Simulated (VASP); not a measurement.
# Ni3Pt (Pm-3m) in VASP: a series of runs

Runs on Ni3Pt. Level: LDA. Tasks: single point.

All numbers are computed with VASP 6.6.1; they aren't measurements. Logs are shortened: lines on timing, memory, paths and dates and some standing lists are left out, and cuts for length are marked.

## Step 1: The cell of the first run

Symmetry: Pm-3m, No. 221, cubic system. Conventional cell: a = 3.625 Å, b = 3.625 Å, c = 3.625 Å, α = 90.00°, β = 90.00°, γ = 90.00°. Ni (site symmetry 4/mmm) has 8 Ni at 2.56 Å and 4 Pt at 2.56 Å within 3.4 Å. Within 3.4 Å of Pt (site symmetry m-3m) lie 12 Ni at 2.56 Å.

## Step 2: Single point, LDA, collinear spin, zero start

The input, INCAR:

```
SYSTEM = Ni3Pt
PREC     = Accurate       ! precision mode
ENCUT    = 600            ! plane-wave cutoff, eV
EDIFF    = 1E-6           ! SCF threshold, eV
ISMEAR   = -1             ! smearing method
SIGMA    = 0.15           ! smearing width, eV
LREAL    = .False.        ! projectors in reciprocal space
LASPH    = .True.         ! aspherical terms in the spheres
NELM     = 200            ! most SCF steps
ALGO     = Normal         ! electronic algorithm
ISIF     = 2              ! what is computed and relaxed
LWAVE    = .False.        ! write WAVECAR
LCHARG   = .True.         ! write CHGCAR
ISPIN    = 2              ! spin polarisation
MAGMOM   = 0 0 0 0        ! initial moments
LORBIT   = 11             ! projections on sites
NUPDOWN  = 0.0            ! fixed moment
LMAXMIX  = 4              ! l up to which the mixer works
LELF     = .True.         ! ELF
LVHAR    = .True.       
NBANDS   = 32             ! bands
GGA_COMPAT= .False.
```

The input, KPOINTS:

```
regular mesh
0
Gamma
  4 4 4
  0 0 0
```

The input, POSCAR:

```
Ni3Pt
1.0
    3.6245670000      0.0000000000      0.0000000000
    0.0000000000      3.6245670000      0.0000000000
    0.0000000000      0.0000000000      3.6245670000
Ni Pt
3 1
Direct
    0.5000000000      0.0000000000      0.5000000000
    0.0000000000      0.5000000000      0.5000000000
    0.5000000000      0.5000000000      0.0000000000
    0.0000000000      0.0000000000      0.0000000000
```

Potentials or basis: VASP PAW LDA potentials, release 64 (Ni, Pt).

Command:

```console
$ cat potpaw_LDA.64/Ni/POTCAR potpaw_LDA.64/Pt/POTCAR > POTCAR
$ mpirun -np 1 vasp_std > vasp.out
```

OUTCAR:

```text
SYSTEM = Ni3Pt
   PREC = Accurate
   ENCUT = 600
   EDIFF = 1E-6
   ISMEAR = -1
   LREAL = .False.
   LASPH = .True.
   NELM = 200
   ISIF = 2
   ISPIN = 2
   LORBIT = 11
   NUPDOWN = 0.0

 ion  position               nearest neighbor table
   1  0.500  0.000  0.500-   2 2.56   3 2.56   4 2.56   3 2.56   4 2.56   2 2.56   3 2.56   3 2.56
                             2 2.56   4 2.56   4 2.56   2 2.56
   2  0.000  0.500  0.500-   1 2.56   3 2.56   4 2.56   3 2.56   4 2.56   1 2.56   4 2.56   4 2.56
                             1 2.56   3 2.56   3 2.56   1 2.56
   3  0.500  0.500  0.000-   1 2.56   2 2.56   4 2.56   1 2.56   2 2.56   1 2.56   4 2.56   1 2.56
                             2 2.56   4 2.56   2 2.56   4 2.56
   4  0.000  0.000  0.000-   1 2.56   2 2.56   3 2.56   1 2.56   2 2.56   2 2.56   3 2.56   2 2.56
                             1 2.56   3 2.56   1 2.56   3 2.56

  LATTYP: Found a simple cubic cell.
 ALAT       =     3.6245670000

  Lattice vectors:

 A1 = (   3.6245670000,   0.0000000000,   0.0000000000)
 A2 = (   0.0000000000,   3.6245670000,   0.0000000000)
 A3 = (   0.0000000000,   0.0000000000,   3.6245670000)

Analysis of symmetry for initial positions (statically):
=====================================================================
 Subroutine PRICEL returns:
 Original cell was already a primitive cell.

 Routine SETGRP: Setting up the symmetry group for a
 simple cubic supercell.

 Subroutine GETGRP returns: Found 48 space group operations
 (whereof 48 operations were pure point group operations)
 out of a pool of 48 trial point group operations.

The static configuration has the point symmetry O_h .

Analysis of symmetry for dynamics (positions and initial velocities):
=====================================================================
 Subroutine PRICEL returns:
 Original cell was already a primitive cell.

 Routine SETGRP: Setting up the symmetry group for a
 simple cubic supercell.

 Subroutine GETGRP returns: Found 48 space group operations
 (whereof 48 operations were pure point group operations)
 out of a pool of 48 trial point group operations.

The dynamic configuration has the point symmetry O_h .

Analysis of structural, dynamic, and magnetic symmetry:
=====================================================================
 Subroutine PRICEL returns:
 Original cell was already a primitive cell.

 Routine SETGRP: Setting up the symmetry group for a
 simple cubic supercell.

 Subroutine GETGRP returns: Found 48 space group operations
 (whereof 48 operations were pure point group operations)
 out of a pool of 48 trial point group operations.

The overall configuration has the point symmetry O_h .

 Subroutine INISYM returns: Found 48 space group operations
 (whereof 48 operations are pure point group operations),
 and found     1 'primitive' translations

----------------------------------------------------------------------------------------

                                     Primitive cell

  volume of cell :      47.6177

  direct lattice vectors                    reciprocal lattice vectors
     3.624567000  0.000000000  0.000000000     0.275895024  0.000000000  0.000000000
     0.000000000  3.624567000  0.000000000     0.000000000  0.275895024  0.000000000
     0.000000000  0.000000000  3.624567000     0.000000000  0.000000000  0.275895024

  length of vectors
     3.624567000  3.624567000  3.624567000     0.275895024  0.275895024  0.275895024

  position of ions in fractional coordinates (direct lattice)
     0.500000000  0.000000000  0.500000000
     0.000000000  0.500000000  0.500000000
     0.500000000  0.500000000  0.000000000
     0.000000000  0.000000000  0.000000000

  ion indices of the primitive-cell ions
   primitive index   ion index
                 1           1
                 2           2
                 3           3
                 4           4

----------------------------------------------------------------------------------------

 KPOINTS: regular mesh

Automatic generation of k-mesh.
 Grid dimensions read from file:
 generate k-points for:    4    4    4

 Generating k-lattice:

  Cartesian coordinates                     Fractional coordinates (reciprocal lattice)
     0.068973756  0.000000000  0.000000000     0.250000000  0.000000000  0.000000000
     0.000000000  0.068973756  0.000000000     0.000000000  0.250000000  0.000000000
     0.000000000  0.000000000  0.068973756     0.000000000  0.000000000  0.250000000

  Length of vectors
     0.068973756  0.068973756  0.068973756

  Shift w.r.t. Gamma in fractional coordinates (k-lattice)
     0.000000000  0.000000000  0.000000000

 Subroutine IBZKPT returns following result:
 ===========================================

 Found     10 irreducible k-points:

 Following reciprocal coordinates:
            Coordinates               Weight
  0.000000  0.000000  0.000000      1.000000
  0.250000  0.000000  0.000000      6.000000
  0.500000  0.000000  0.000000      3.000000
  0.250000  0.250000  0.000000     12.000000
  0.500000  0.250000  0.000000     12.000000
  0.500000  0.500000  0.000000      3.000000
  0.250000  0.250000  0.250000      8.000000
  0.500000  0.250000  0.250000     12.000000
  0.500000  0.500000  0.250000      6.000000
  0.500000  0.500000  0.500000      1.000000
   k-points           NKPTS =     10   k-points in BZ     NKDIM =     10   number of bands    NBANDS=     32
   number of dos      NEDOS =    301   number of ions     NIONS =      4
   total plane-waves  NPLWV =  27000
   dimension x,y,z NGX =    30 NGY =   30 NGZ =   30
   dimension x,y,z NGXF=    60 NGYF=   60 NGZF=   60
   ions per type =               3   1
   NGX,Y,Z   is equivalent  to a cutoff of  13.76, 13.76, 13.76 a.u.
   NGXF,Y,Z  is equivalent  to a cutoff of  27.52, 27.52, 27.52 a.u.
 SYSTEM =  Ni3Pt
   PREC   = accura    normal or accurate (medium, high low for compatibility)
   ISTART =      0    job   : 0-new  1-cont  2-samecut
   ICHARG =      2    charge: 1-file 2-atom 10-const
   ISPIN  =      2    spin polarized calculation?
   LNONCOLLINEAR =      F non collinear calculations
   LSORBIT =      F    spin-orbit coupling
   LASPH  =      T    aspherical Exc in radial PAW
   ENCUT  =  600.0 eV  44.10 Ry    6.64 a.u.   7.24  7.24  7.24*2*pi/ulx,y,z
   NELM   =    200;   NELMIN=  2; NELMDL= -5     # of ELM steps
   EDIFF  = 0.1E-05   stopping-criterion for ELM
   LREAL  =      F    real-space projection
   EDIFFG = 0.1E-04   stopping-criterion for IOM
   NSW    =      0    number of steps for IOM
   IBRION =     -1    ionic relax: 0-MD 1-quasi-New 2-CG
   NFREE  =      0    steps in history (QN), initial steepest desc. (CG)
   ISIF   =      2    stress and relaxation
   ISYM   =      2    0-nonsym 1-usesym 2-fastsym
   POTIM  = 0.5000    time-step for ionic-motion
   TEBEG  =    0.0;   TEEND  =   0.0 temperature during run
   PSTRESS=    0.0 pullay stress
   NELECT =      40.0000    total number of electrons
   NUPDOWN=       0.0000    fix difference up-down
   EMIN   =  10.00;   EMAX   =-10.00  energy-range for DOS
   EFERMI =   0.00;   METHOD = LEGACY
   ISMEAR =    -1;   SIGMA  =   0.15  broadening in eV -4-tet -1-fermi 0-gaus
   EFERMI_NEDOS =   21; number of points for ismear=-14 and -15
   IALGO  =     38    algorithm
   IMIX   =      4    mixing-type and parameters
     AMIX     =   0.40;   BMIX     =  1.00
     AMIX_MAG =   1.60;   BMIX_MAG =  1.00
  volume/ion in A,a.u.               =      11.90        80.34
  Fermi-wavevector in a.u.,A,eV,Ry     =   1.544681  2.919023 32.464021  2.386038
  Thomas-Fermi vector in A             =   2.650167
   LORBIT       =     11    0 simple, 1 ext, 2 COOP (PROOUT), +10 PAW based schemes
   GGA     = CA    functional components
   LHFCALC =     F    Hartree Fock is set to
   AEXX    =    0.0000 exact exchange contribution
   IVDW    =     0    specifies the selected vdW correction
   LEPSILON=     F    determine dielectric tensor
   LRPA    =     F    only Hartree local field effects (RPA)
 spin polarized calculation
  energy-cutoff  :      600.00
  volume of cell :       47.62
 maximum number of plane-waves:      1622
 NGX is ok and might be reduce to    30

 number of electron      40.0000037 magnetization      -0.0000000

 number of electron      40.0000037 magnetization       0.0000000

 Free energy of the ion-electron system (eV)
  ---------------------------------------------------
  ext. energy  EPLUGINS =         0.00000000
  ---------------------------------------------------
  free energy    TOTEN  =       -27.53237493 eV

  energy without entropy =      -26.85364734  energy(sigma->0) =      -27.19301114

 E-fermi :   9.6231     XC(G=0): -13.6441

 val. band max:        9.6021424980   @ k =   0.5000   0.2500   0.2500
 cond. band min:       9.6485191407   @ k =   0.5000   0.2500   0.0000
 fundamental gap:      0.0463766427
 Fermi energy:         9.6231430917

 spin component 1

 k-point     1 :       0.0000    0.0000    0.0000
  band No.  band energies     occupation
      1       0.3109      1.00000
      2       3.8299      1.00000
      3       3.8299      1.00000
      4       4.8415      1.00000
      5       4.8415      1.00000
      6       4.8415      1.00000
[... 24 lines left out ...]
     31      24.7338      0.00000
     32      24.7338      0.00000

 k-point     2 :       0.2500    0.0000    0.0000
  band No.  band energies     occupation
      1       1.1141      1.00000
      2       4.1775      1.00000
      3       4.1868      1.00000
      4       5.0577      1.00000
      5       5.1360      1.00000
      6       5.1360      1.00000
[... 24 lines left out ...]
     31      23.6042      0.00000
     32      24.8415      0.00000
[... 243 lines left out ...]
     31      26.8969      0.00000
     32      28.7655      0.00000

 k-point    10 :       0.5000    0.5000    0.5000
  band No.  band energies     occupation
      1       3.8576      1.00000
      2       3.8576      1.00000
      3       3.8576      1.00000
      4       4.7682      1.00000
      5       6.5756      1.00000
      6       6.5756      1.00000
[... 24 lines left out ...]
     31      28.9217      0.00000
     32      29.7192      0.00000
 Fermi energy:         9.6231448702

 spin component 2

 k-point     1 :       0.0000    0.0000    0.0000
  band No.  band energies     occupation
      1       0.3108      1.00000
      2       3.8299      1.00000
      3       3.8299      1.00000
      4       4.8415      1.00000
      5       4.8415      1.00000
      6       4.8415      1.00000
[... 24 lines left out ...]
     31      24.7338      0.00000
     32      24.7338      0.00000

 k-point     2 :       0.2500    0.0000    0.0000
  band No.  band energies     occupation
      1       1.1141      1.00000
      2       4.1775      1.00000
      3       4.1868      1.00000
      4       5.0578      1.00000
      5       5.1360      1.00000
      6       5.1360      1.00000
[... 24 lines left out ...]
     31      23.6042      0.00000
     32      24.8415      0.00000
[... 243 lines left out ...]
     31      26.8969      0.00000
     32      28.7655      0.00000

 k-point    10 :       0.5000    0.5000    0.5000
  band No.  band energies     occupation
      1       3.8576      1.00000
      2       3.8576      1.00000
      3       3.8576      1.00000
      4       4.7682      1.00000
      5       6.5756      1.00000
      6       6.5756      1.00000
[... 24 lines left out ...]
     31      28.9217      0.00000
     32      29.7192      0.00000

------------------------ aborting loop because EDIFF is reached ----------------------------------------

  FORCE on cell =-STRESS in cart. coord.  units (eV):
  Direction    XX          YY          ZZ          XY          YZ          ZX
  --------------------------------------------------------------------------------------
  -------------------------------------------------------------------------------------
  Total       -3.2829665     -3.2829665     -3.2829665      0.0000000      0.0000000     -0.0000000
  in kB     -110.4609159   -110.4609159   -110.4609159      0.0000000      0.0000000     -0.0000000
  external PRESSURE =    -110.4609159 kB  Pullay stress =       0.0000000 kB

 VOLUME and BASIS-vectors are now :
 -----------------------------------------------------------------------------
  energy-cutoff  :      600.00
  volume of cell :       47.62
      direct lattice vectors                 reciprocal lattice vectors
     3.624567000  0.000000000  0.000000000     0.275895024  0.000000000  0.000000000
     0.000000000  3.624567000  0.000000000     0.000000000  0.275895024  0.000000000
     0.000000000  0.000000000  3.624567000     0.000000000  0.000000000  0.275895024

 POSITION                                       TOTAL-FORCE (eV/Angst)
 -----------------------------------------------------------------------------------
      1.81228      0.00000      1.81228         0.000000      0.000000      0.000000
      0.00000      1.81228      1.81228         0.000000      0.000000      0.000000
      1.81228      1.81228      0.00000         0.000000      0.000000      0.000000
      0.00000      0.00000      0.00000         0.000000      0.000000      0.000000
 -----------------------------------------------------------------------------------
    total drift:                                0.000000      0.000000     -0.000000

  FREE ENERGIE OF THE ION-ELECTRON SYSTEM (eV)
  ---------------------------------------------------
  free  energy   TOTEN  =       -27.5323749335 eV

  energy  without entropy=      -26.8536473448  energy(sigma->0) =      -27.19301114

 total charge

# of ion       s       p       d       tot
------------------------------------------
    1        0.472   0.495   8.329   9.296
    2        0.472   0.495   8.329   9.296
    3        0.472   0.495   8.329   9.296
    4        0.748   0.675   8.037   9.460
--------------------------------------------------
tot          2.165   2.161  33.022  37.349

 magnetization (x)

# of ion       s       p       d       tot
------------------------------------------
    1       -0.000  -0.000  -0.000  -0.000
    2       -0.000  -0.000  -0.000  -0.000
    3       -0.000  -0.000  -0.000  -0.000
    4       -0.000  -0.000   0.000   0.000
--------------------------------------------------
tot         -0.000  -0.000   0.000  -0.000
```

It took 44 s on 1 thread of Intel Xeon 8481C, shared host; peak memory 0.18 GiB.

Results:

- Free energy: -27.5324 eV
- Pressure: -11.0 GPa
- Net moment: 0.00 μB per cell
- Valence electrons inside the program's atomic spheres: Ni 9.30; Pt 9.46

Caveat: the k points lie up to 0.43 Å⁻¹ apart; spin-orbit coupling is left out, which moves the levels of the heavy elements; the total moment is fixed, so each spin has its own Fermi level.

## Step 3: Single point, LDA, collinear spin, ferromagnetic start

The input, INCAR:

```
PREC = Accurate
ENCUT = 600
EDIFF = 1E-6
ISMEAR = -1
SIGMA = 0.15
LREAL = F
LASPH = T
NELM = 200
ALGO = Normal
ISIF = 2
LWAVE = F
LCHARG = T
ISPIN = 2
MAGMOM = 1.53 1.53 1.53 1.01
LORBIT = 11
NUPDOWN = 5.4
LMAXMIX = 4
LELF = T
LVHAR = T
NBANDS = 32
GGA_COMPAT = F
```

The input, KPOINTS:

```
regular mesh
0
Gamma
  4 4 4
```

POSCAR is that of step 2.

Potentials or basis: VASP PAW LDA potentials, release 64 (Ni, Pt).

Command:

```console
$ cat potpaw_LDA.64/Ni/POTCAR potpaw_LDA.64/Pt/POTCAR > POTCAR
$ mpirun -np 1 vasp_std > vasp.out
```

It took 29 s on 1 thread of Intel Xeon 8481C, shared host; peak memory 0.18 GiB.

Results (log left out):

* Free energy: -25.4657 eV
* Pressure: -0.2 GPa
* Net moment: 5.40 μB per cell
* Site moments: Ni +1.38; Pt +1.06 μB
* Valence electrons inside the program's atomic spheres: Ni 9.26; Pt 9.50

Caveat: the k points lie up to 0.43 Å⁻¹ apart; spin-orbit coupling is left out, which moves the levels of the heavy elements; the total moment is fixed, so each spin has its own Fermi level and the state may be an excited one.
